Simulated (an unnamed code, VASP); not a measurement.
**Rb3Ir: VASP beside the unnamed code**

File INCAR:

```
PREC     = Accurate       # precision mode
ENCUT    = 600            # plane-wave cutoff, eV
EDIFF    = 1E-6           # SCF threshold, eV
ISMEAR   = 0              # smearing method
SIGMA    = 0.1            # smearing width, eV
LREAL    = F              # projectors in reciprocal space
LASPH    = T              # aspherical terms in the spheres
NELM     = 60             # most SCF steps
ALGO     = Fast           # electronic algorithm
ISIF     = 3              # what is computed and relaxed
LWAVE    = F              # write WAVECAR
LCHARG   = F              # write CHGCAR
GGA      = PE             # functional
IBRION   = 2              # ionic algorithm
NSW      = 100            # ionic steps
EDIFFG   = -0.01          # ionic threshold
```

File KPOINTS:

```
Automatic mesh
0
Gamma
  10 10 10
```

File POSCAR:

```
Rb3Ir
1.0
    5.1101531883      0.0000000000      0.0000000000
    0.0000000000      5.1101531883      0.0000000000
    0.0000000000      0.0000000000      5.1101531883
Rb Ir
3 1
Direct
    0.0000000000      0.5000000000      0.5000000000
    0.5000000000      0.0000000000      0.5000000000
    0.5000000000      0.5000000000      0.0000000000
    0.0000000000      0.0000000000      0.0000000000
```

Input for the unnamed code:

```yaml
crystal:
  lattice:
    - [5.1101531883, 0.0, 0.0]
    - [0.0, 5.1101531883, 0.0]
    - [0.0, 0.0, 5.1101531883]
  atoms:
    - { symbol: Rb, position: [0.0, 0.5, 0.5] }
    - { symbol: Rb, position: [0.5, 0.0, 0.5] }
    - { symbol: Rb, position: [0.5, 0.5, 0.0] }
    - { symbol: Ir, position: [0.0, 0.0, 0.0] }
basis:
  ecutwfc: 420
kpoints:
  mp_grid: { grid: [10, 10, 10] }
hamiltonian:
  xc: pbe
scf:
  occupations: { method: gaussian, width: 0.1 }
output:
  forces: true
  stress: true
  eigenvalues: true
relax:
  adjacent_minimum: "off"
  f_tol: 0.01
  max_steps: 80
  cell: { stress_tol: 0.05 }
```

Alike in both runs: task relaxation of cell and atoms; functional PBE; k mesh 10 × 10 × 10; occupations gaussian, width 0.1 eV; no spin polarisation.

|  | VASP | unnamed code |
| --- | --- | --- |
| version | VASP 6.6.1 | unnamed code |
| potentials or method | VASP PAW PBE potentials, release 64 (Rb_sv, Ir) | scalar-relativistic, plane waves, PAW |
| plane-wave cutoff (eV) | 600 | 420 |
| valence electrons in the cell | 36 | 44 |

|  | VASP | unnamed code | unnamed code less VASP |
| --- | --- | --- | --- |
| gap on the k mesh at the Fermi level, each at its own relaxed structure (eV) | none | none | - |
| relaxed volume (Å³/atom) | 38.67 | 38.65 | -0.014 |
| relaxed length of the cell vector where the two differ most in proportion (Å) | 5.368 | 5.367 | -0.0006 |

A gap of «none» marks a metal or a gap that the smearing closes. VASP's potentials hold 36 valence electrons a cell and the unnamed code's 44, so a difference there can come from the potentials and not from the codes.

Neither program's run includes spin-orbit coupling. Noted on VASP's run: the volume moved by over 15 %.

Time and hardware:

|  | VASP | unnamed code |
| --- | --- | --- |
| wall time | not given | 63 s |
| run on | 1 core | 1 thread |
| processor | Intel Xeon 6975P-C (Granite Rapids) | Arm Neoverse V1 |
| launch command | `mpirun -np 1 vasp_std > vasp.out` | `dft run input.yaml --threads 1 --pin off --max-ram 2560MiB --backend cpu --events-out ev --progress --plain --runs-dir out` |

Each run was timed once on a host shared with other jobs, which can slow it. The unnamed code's time covers its whole relaxation, of 5 steps. The unnamed code was a development build. These times show the scale of the cost.
